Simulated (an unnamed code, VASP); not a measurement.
P: VASP beside the unnamed code

INCAR

```
PREC = Accurate
ENCUT = 520
EDIFF = 1E-7
ISMEAR = 0
SIGMA = 0.15
LREAL = False
LASPH = True
NELM = 100
ALGO = Normal
ISIF = 2
LWAVE = False
LCHARG = False
GGA = PS
IVDW = 12
NBANDS = 8
```

The input KPOINTS:

```
Automatic mesh
0
Gamma
  12 12 12
```

File POSCAR:

```
P
1.0
    4.4010920031      0.0000000000      0.0000000000
    0.0000000000      4.4010920031      0.0000000000
    0.0000000000      0.0000000000      4.5093400000
P
1
Direct
    0.0000000000      0.0000000000      0.0000000000
```

Input for the unnamed code:

```yaml
crystal:
  lattice:
    - [4.4010920031, 0.0, 0.0]
    - [0.0, 4.4010920031, 0.0]
    - [0.0, 0.0, 4.50934]
  atoms:
    - { symbol: P, position: [0.0, 0.0, 0.0] }
basis:
  ecutwfc: 420
kpoints:
  mp_grid: { grid: [12, 12, 12] }
hamiltonian:
  xc: pbesol
  dispersion: d3bj
scf:
  occupations: { method: gaussian, width: 0.15 }
output:
  forces: true
  stress: true
  eigenvalues: true
```

Change from the starting cell: strain +0.030 along x and y, +0.030 along z, atoms carried along.

Alike in both runs: task single point; functional PBEsol; dispersion D3(BJ); k mesh 12 × 12 × 12; occupations gaussian, width 0.15 eV; no spin polarisation.

|  | VASP | unnamed code |
| --- | --- | --- |
| version | VASP 6.6.1 | unnamed code |
| potentials or method | VASP PAW PBE potentials, release 64 (P) | scalar-relativistic, plane waves, PAW |
| plane-wave cutoff (eV) | 520 | 420 |
| valence electrons in the cell | 5 | 5 |

|  | VASP | unnamed code | unnamed code less VASP |
| --- | --- | --- | --- |
| gap on the k mesh at the Fermi level (eV) | none | none | - |
| pressure (GPa) | -3.3 | -3.3 | +0.01 |
| traceless stress, the component that is largest in VASP (GPa) | 0.24 | 0.24 | 0.000 |

VASP's potentials were made for PBE, not for PBEsol. A gap of «none» marks a metal or a gap that the smearing closes.

How long it took:

- unnamed code: 5.3 s of wall time on 1 thread of an Arm Neoverse V2, started by `dft run input.yaml --threads 1 --pin off --max-ram 2560MiB --backend cpu --events-out ev --progress --plain --runs-dir out`.

Each run was timed once on a host shared with other jobs, which can slow it. A time includes anything else that the run computed. The unnamed code was a development build.
